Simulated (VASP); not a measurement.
# K (Pm-3n) in VASP: relaxation of cell and atoms with r2SCAN

Aim: the relaxation of cell and atoms of K with r2SCAN.

Everything below comes from runs of VASP 6.6.1. Logs are shortened: lines on timing, memory, paths and dates and some standing lists are left out, and cuts for length are marked.

### 1 The cell of the first run

The structure is cubic, space group Pm-3n (No. 223). The conventional cell has a = 8.294 Å, b = 8.294 Å, c = 8.294 Å, α = 90.00°, β = 90.00°, γ = 90.00°. K (site symmetry -4m2) has 14 K at 4.15 to 5.08 Å within 5.4 Å.

### 2 Relaxation of cell and atoms, r2SCAN

POSCAR reads:

```
K
1.0
    8.2941704965      0.0000000000      0.0000000000
    0.0000000000      8.2941704965      0.0000000000
    0.0000000000      0.0000000000      8.2941704965
K
8
Direct
    0.0000000000      0.0000000000      0.0000000000
    0.5000000000      0.5000000000      0.5000000000
    0.2500000000      0.0000000000      0.5000000000
    0.7500000000      0.0000000000      0.5000000000
    0.5000000000      0.2500000000      0.0000000000
    0.5000000000      0.7500000000      0.0000000000
    0.0000000000      0.5000000000      0.2500000000
    0.0000000000      0.5000000000      0.7500000000
```

INCAR.step1 reads:

```
ALGO = Normal ; EDIFF = 1E-4
ENCUT = 600 ; GGA = PE
ISMEAR = -1 ; LASPH = True
LCHARG = False ; LREAL = False
LWAVE = True ; NELM = 80
PREC = Accurate ; SIGMA = 0.1
```

INCAR.step2 reads:

```
ALGO = Normal ; EDIFF = 1E-6
EDIFFG = -0.01 ; ENCUT = 600
IBRION = 2 ; ISIF = 3
ISMEAR = -1 ; ISTART = 1
LASPH = True ; LCHARG = False
LMIXTAU = True ; LREAL = False
LWAVE = False ; METAGGA = R2SCAN
NELM = 80 ; NSW = 80
PREC = Accurate ; SIGMA = 0.1
```

KPOINTS reads:

```
k-points
0
Gamma
  3 3 3
```

Potentials or basis: VASP PAW PBE potentials, release 64 (K_sv).

Run with:

```bash
$ cat potpaw_PBE.64/K_sv/POTCAR > POTCAR
$ cp INCAR.step1 INCAR
$ mpirun -np 1 vasp_std > vasp.out
$ cp INCAR.step2 INCAR
$ mpirun -np 1 vasp_std > vasp.out
```

OUTCAR:

```text
EDIFF = 1E-6
   EDIFFG = -0.01
   ENCUT = 600
   IBRION = 2
   ISIF = 3
   ISMEAR = -1
   ISTART = 1
   LASPH = True
   LREAL = False
   METAGGA = R2SCAN
   NELM = 80
   NSW = 80
   PREC = Accurate

 ion  position               nearest neighbor table
   1  0.000  0.000  0.000-
   2  0.500  0.500  0.500-
   3  0.250  0.000  0.500-
   4  0.750  0.000  0.500-
   5  0.500  0.250  0.000-
   6  0.500  0.750  0.000-
   7  0.000  0.500  0.250-
   8  0.000  0.500  0.750-

  LATTYP: Found a simple cubic cell.
 ALAT       =     8.2941704965

  Lattice vectors:

 A1 = (   8.2941704965,   0.0000000000,   0.0000000000)
 A2 = (   0.0000000000,   8.2941704965,   0.0000000000)
 A3 = (   0.0000000000,   0.0000000000,   8.2941704965)

Analysis of symmetry for initial positions (statically):
=====================================================================
 Subroutine PRICEL returns:
 Original cell was already a primitive cell.

 Routine SETGRP: Setting up the symmetry group for a
 simple cubic supercell.

 Subroutine GETGRP returns: Found 48 space group operations
 (whereof 24 operations were pure point group operations)
 out of a pool of 48 trial point group operations.

The static configuration has the point symmetry T_h .
 The point group associated with its full space group is O_h .

Analysis of symmetry for dynamics (positions and initial velocities):
=====================================================================
 Subroutine PRICEL returns:
 Original cell was already a primitive cell.

 Routine SETGRP: Setting up the symmetry group for a
 simple cubic supercell.

 Subroutine GETGRP returns: Found 48 space group operations
 (whereof 24 operations were pure point group operations)
 out of a pool of 48 trial point group operations.

The dynamic configuration has the point symmetry T_h .
 The point group associated with its full space group is O_h .

 Subroutine INISYM returns: Found 48 space group operations
 (whereof 24 operations are pure point group operations),
 and found     1 'primitive' translations

----------------------------------------------------------------------------------------

                                     Primitive cell

  volume of cell :     570.5831

  direct lattice vectors                    reciprocal lattice vectors
     8.294170496  0.000000000  0.000000000     0.120566608  0.000000000  0.000000000
     0.000000000  8.294170496  0.000000000     0.000000000  0.120566608  0.000000000
     0.000000000  0.000000000  8.294170496     0.000000000  0.000000000  0.120566608

  length of vectors
     8.294170496  8.294170496  8.294170496     0.120566608  0.120566608  0.120566608

  position of ions in fractional coordinates (direct lattice)
     0.000000000  0.000000000  0.000000000
     0.500000000  0.500000000  0.500000000
     0.250000000  0.000000000  0.500000000
     0.750000000  0.000000000  0.500000000
     0.500000000  0.250000000  0.000000000
     0.500000000  0.750000000  0.000000000
     0.000000000  0.500000000  0.250000000
     0.000000000  0.500000000  0.750000000

  ion indices of the primitive-cell ions
   primitive index   ion index
                 1           1
                 2           2
                 3           3
                 4           4
                 5           5
                 6           6
                 7           7
                 8           8

----------------------------------------------------------------------------------------

 KPOINTS: k-points

Automatic generation of k-mesh.
 Grid dimensions read from file:
 generate k-points for:    3    3    3

 Generating k-lattice:

  Cartesian coordinates                     Fractional coordinates (reciprocal lattice)
     0.040188869  0.000000000  0.000000000     0.333333333  0.000000000  0.000000000
     0.000000000  0.040188869  0.000000000     0.000000000  0.333333333  0.000000000
     0.000000000  0.000000000  0.040188869     0.000000000  0.000000000  0.333333333

  Length of vectors
     0.040188869  0.040188869  0.040188869

  Shift w.r.t. Gamma in fractional coordinates (k-lattice)
     0.000000000  0.000000000  0.000000000

 Subroutine IBZKPT returns following result:
 ===========================================

 Found      4 irreducible k-points:

 Following reciprocal coordinates:
            Coordinates               Weight
  0.000000  0.000000  0.000000      1.000000
  0.333333  0.000000  0.000000      6.000000
  0.333333  0.333333  0.000000     12.000000
  0.333333  0.333333  0.333333      8.000000
   k-points           NKPTS =      4   k-points in BZ     NKDIM =      4   number of bands    NBANDS=     43
   number of dos      NEDOS =    301   number of ions     NIONS =      8
   total plane-waves  NPLWV = 343000
   dimension x,y,z NGX =    70 NGY =   70 NGZ =   70
   dimension x,y,z NGXF=   140 NGYF=  140 NGZF=  140
   ions per type =               8
   NGX,Y,Z   is equivalent  to a cutoff of  14.03, 14.03, 14.03 a.u.
   NGXF,Y,Z  is equivalent  to a cutoff of  28.06, 28.06, 28.06 a.u.
 SYSTEM =  unknown system
   PREC   = accura    normal or accurate (medium, high low for compatibility)
   ISTART =      1    job   : 0-new  1-cont  2-samecut
   ICHARG =      0    charge: 1-file 2-atom 10-const
   ISPIN  =      1    spin polarized calculation?
   LNONCOLLINEAR =      F non collinear calculations
   LSORBIT =      F    spin-orbit coupling
   LASPH  =      T    aspherical Exc in radial PAW
   ENCUT  =  600.0 eV  44.10 Ry    6.64 a.u.  16.57 16.57 16.57*2*pi/ulx,y,z
   NELM   =     80;   NELMIN=  2; NELMDL=  0     # of ELM steps
   EDIFF  = 0.1E-05   stopping-criterion for ELM
   LREAL  =      F    real-space projection
   EDIFFG = -.1E-01   stopping-criterion for IOM
   NSW    =     80    number of steps for IOM
   IBRION =      2    ionic relax: 0-MD 1-quasi-New 2-CG
   NFREE  =      1    steps in history (QN), initial steepest desc. (CG)
   ISIF   =      3    stress and relaxation
   ISYM   =      2    0-nonsym 1-usesym 2-fastsym
   POTIM  = 0.5000    time-step for ionic-motion
   TEBEG  =    0.0;   TEEND  =   0.0 temperature during run
   PSTRESS=    0.0 pullay stress
   NELECT =      72.0000    total number of electrons
   NUPDOWN=      -1.0000    fix difference up-down
   EMIN   =  10.00;   EMAX   =-10.00  energy-range for DOS
   EFERMI =   0.00;   METHOD = LEGACY
   ISMEAR =    -1;   SIGMA  =   0.10  broadening in eV -4-tet -1-fermi 0-gaus
   EFERMI_NEDOS =   21; number of points for ismear=-14 and -15
   IALGO  =     38    algorithm
   IMIX   =      4    mixing-type and parameters
     AMIX     =   0.40;   BMIX     =  1.00
     AMIX_MAG =   1.60;   BMIX_MAG =  1.00
  volume/ion in A,a.u.               =      71.32       481.31
  Fermi-wavevector in a.u.,A,eV,Ry     =   0.821131  1.551714  9.173822  0.674257
  Thomas-Fermi vector in A             =   1.932236
   LORBIT       =      0    0 simple, 1 ext, 2 COOP (PROOUT), +10 PAW based schemes
   METAGGA = R2SCAN    functional components
   LHFCALC =     F    Hartree Fock is set to
   AEXX    =    0.0000 exact exchange contribution
   IVDW    =     0    specifies the selected vdW correction
   LEPSILON=     F    determine dielectric tensor
   LRPA    =     F    only Hartree local field effects (RPA)
 conjugate gradient relaxation of ions
 non-spin polarized calculation
  energy-cutoff  :      600.00
  volume of cell :      570.58
 maximum number of plane-waves:     19093
 NGX is ok and might be reduce to    70

--------------------------------------- Ionic step        1  -------------------------------------------

 number of electron      71.9999994 magnetization

 Free energy of the ion-electron system (eV)
  ---------------------------------------------------
  ext. energy  EPLUGINS =         0.00000000
  ---------------------------------------------------
  free energy    TOTEN  =       -48.01445785 eV

  energy without entropy =      -47.77503870  energy(sigma->0) =      -47.89474827

------------------------ aborting loop because EDIFF is reached ----------------------------------------

  FORCE on cell =-STRESS in cart. coord.  units (eV):
  Direction    XX          YY          ZZ          XY          YZ          ZX
  --------------------------------------------------------------------------------------
  -------------------------------------------------------------------------------------
  Total        1.0931497      1.0931497      1.0931497     -0.0000000      0.0000000      0.0000000
  in kB        3.0695261      3.0695261      3.0695261     -0.0000000      0.0000000      0.0000000
  external PRESSURE =       3.0695261 kB  Pullay stress =       0.0000000 kB
[... 27 lines left out ...]
  energy  without entropy=      -47.7750386965  energy(sigma->0) =      -47.89474827

--------------------------------------- Ionic step        2  -------------------------------------------

 number of electron      72.0000004 magnetization

 E-fermi :   0.0224     XC(G=0):  -5.9350

 val. band max:       -0.2035026703   @ k =   0.3333   0.3333   0.0000
 cond. band min:       0.0303227713   @ k =   0.3333   0.3333   0.3333
 fundamental gap:      0.2338254416
 Fermi energy:         0.0223526169

 k-point     1 :       0.0000    0.0000    0.0000
  band No.  band energies     occupation
      1     -33.7098      2.00000
      2     -33.7081      2.00000
      3     -33.7081      2.00000
      4     -33.7023      2.00000
      5     -33.7023      2.00000
      6     -33.7023      2.00000
[... 212 lines left out ...]
  energy  without entropy=      -47.7925185622  energy(sigma->0) =      -47.91287967

--------------------------------------- Ionic step        3  -------------------------------------------

 number of electron      72.0000008 magnetization

 Free energy of the ion-electron system (eV)
  ---------------------------------------------------
  ext. energy  EPLUGINS =         0.00000000
  ---------------------------------------------------
  free energy    TOTEN  =       -48.05674116 eV

  energy without entropy =      -47.81198293  energy(sigma->0) =      -47.93436204

 E-fermi :  -0.1057     XC(G=0):  -5.7879

 val. band max:       -0.3249578555   @ k =   0.3333   0.3333   0.0000
 cond. band min:      -0.0979812640   @ k =   0.3333   0.3333   0.3333
 fundamental gap:      0.2269765915
 Fermi energy:        -0.1057415069

 k-point     1 :       0.0000    0.0000    0.0000
  band No.  band energies     occupation
      1     -33.8723      2.00000
      2     -33.8711      2.00000
      3     -33.8711      2.00000
      4     -33.8666      2.00000
      5     -33.8666      2.00000
      6     -33.8666      2.00000
[... 208 lines left out ...]
  FREE ENERGIE OF THE ION-ELECTRON SYSTEM (eV)
  ---------------------------------------------------
  free  energy   TOTEN  =       -48.0567411568 eV

  energy  without entropy=      -47.8119829322  energy(sigma->0) =      -47.93436204

 reached required accuracy - stopping structural energy minimisation
```

Wall time 69 min (1 thread of Intel Xeon Platinum 8175M at 2.50GHz (Skylake/Cascade Lake), shared host); peak memory 0.87 GiB.

What came out:

```yaml
Free_energy: -48.0567 eV
Relaxed_volume: 77.11 Å³/atom
Relaxed_cell: a = 8.513 Å, b = 8.513 Å, c = 8.513 Å, α = 90.00°, β = 90.00°, γ = 90.00°
Space_group_after_relaxing_to_0.1_Å: Pm-3n (No. 223)
Energy_gained_by_relaxing: 5.3 meV/atom
Ionic_steps: 3
Pressure_after_relaxing: 0.0 GPa
Band_gap_on_the_k_mesh: zero (bands 36 and 37 overlap by 0.22 eV)
```

The path:
```
step  energy change (eV)  largest force (eV/Å)  pressure (GPa)  volume (Å³)
   1              0.0000                0.0000            0.31       570.58
   2             -0.0188                0.0000            0.22       581.94
   3             -0.0423                0.0000            0.00       616.92
```

Final structure:
```
K
1.0
     8.51287    0.00000    0.00000
     0.00000    8.51287    0.00000
     0.00000    0.00000    8.51287
K
8
Direct
  0.00000 0.00000 0.00000
  0.50000 0.50000 0.50000
  0.25000 0.00000 0.50000
  0.75000 0.00000 0.50000
  0.50000 0.25000 0.00000
  0.50000 0.75000 0.00000
  0.00000 0.50000 0.25000
  0.00000 0.50000 0.75000
```

Caveat: the PAW data sets were made with another functional, which shifts forces and pressure a little.

The gap in the log of VASP goes by the Fermi energy; the results here count the filled bands.